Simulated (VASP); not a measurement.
Write the native input for VASP 6.6.1 that does the following.

```yaml
Task: single point
Functional: PBEsol
Potentials_or_basis: VASP PAW PBE potentials, release 64 (Al, Ga_d, Sb)
Cutoff: 520 eV
k_mesh: 8 × 6 × 6
Occupations: gaussian, width 0.01 eV
Spin: no spin polarisation
Dipole_correction: no
Further_INCAR_settings: ALGO = Normal; EDIFF = 1e-07; NBANDS = 41
```

The structure of AlGa3Sb4 lies in POSCAR:

```
AlGa3Sb4
1.0
    0.0000000000     -3.0379720181     -3.0846521183
    3.0370294869      6.0754457117     -3.0841461369
    6.0748618875     -3.0379074397      3.0845865476
Al Ga Sb
1 3 4
Direct
    0.7499458023      0.4999107313      0.2503117074
    0.5003117242      0.0005259477      0.5007536178
    0.2503856346      0.5003704900      0.7499881656
   -0.0005645415     -0.0006733590     -0.0009115320
    0.8127843417      0.6250862666      0.9362629054
    0.5611842553      0.1229138078      0.1870866652
    0.3129777716      0.6259929312      0.4389572802
    0.0629750121      0.1258731843      0.6875511904
```

These files were run (other wordings do the same):

INCAR

```
SYSTEM = AlGa3Sb4
ALGO = Normal
EDIFF = 1E-7
ENCUT = 520
GGA = PS
ISIF = 2
ISMEAR = 0
KPAR = 4
LASPH = .True.
LCHARG = .False.
LREAL = .False.
LWAVE = .False.
NBANDS = 41
NELM = 100
PREC = Accurate
SIGMA = 0.01
```

KPOINTS

```
k-points
0
Gamma
  8 6 6
  0 0 0
```

Potentials or basis: VASP PAW PBE potentials, release 64 (Al, Ga_d, Sb).

The run is started by

```console
$ cat potpaw_PBE.64/Al/POTCAR potpaw_PBE.64/Ga_d/POTCAR potpaw_PBE.64/Sb/POTCAR > POTCAR
$ mpirun -np 4 vasp_std > vasp.out
```

It gave:

```yaml
Pressure: 0.6 GPa
Largest_force: 0.022 eV/Å
Band_gap_on_the_k_mesh: 0.23 eV
```

Caveat: semilocal functionals underestimate gaps, and a narrow one can read as zero; the PAW data sets were made with another functional, which shifts forces and pressure a little; spin-orbit coupling is left out, which moves the levels of the heavy elements.

Wall time 12 min on 4 MPI ranks on Oxide Virtual Turin-like Processor, on a shared host, peak memory 1.1 GiB a rank.
